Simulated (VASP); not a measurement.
Here is a VASP 6.6.1 calculation.

The input INCAR:

```
ALGO = Normal
EDIFF = 1E-6
ENCUT = 750
GGA = PE
GGA_COMPAT = False
ISIF = 2
ISMEAR = 0
LASPH = True
LCHARG = False
LREAL = False
LWAVE = False
NBANDS = 14
NELM = 120
PREC = Accurate
SIGMA = 0.2
```

Contents of KPOINTS:

```
k-points
0
Gamma
  5 5 4
```

File POSCAR:

```
Li3H2
1.0
    5.1255921009      0.0000000035      0.0000000000
   -2.5627960535      4.4388929670      0.0000000000
    0.0000000000      0.0000000000      2.5807769829
Li H
3 2
Direct
    0.5000000000      0.0000000000      0.9371096323
    0.0000000000      0.5000000000      0.9371096323
    0.5000000000      0.5000000000      0.9371096323
    0.3333333333      0.6666666667      0.4370570565
    0.6666666667      0.3333333333      0.4370570565
```

Potentials or basis: VASP PAW PBE potentials, release 64 (Li_sv, H).

The run is started by

```sh
$ cat potpaw_PBE.64/Li_sv/POTCAR potpaw_PBE.64/H/POTCAR > POTCAR
$ mpirun -np 1 vasp_std > vasp.out
```

(1) Estimate the pressure.

(2) Predict the band gap on the k mesh.

Answers

(1) 0.2 GPa.

(2) zero (an odd number of electrons rules out a gap without spin polarisation).

Caveat: the k points lie up to 0.61 Å⁻¹ apart, too coarse for converged energies and pressures of a metal.

Time and hardware: the PBE single point behind this (5 atoms in its input) took 14 s (wall time) on one MPI rank of Intel Xeon 8481C. The host was shared with other jobs, which can slow a run.
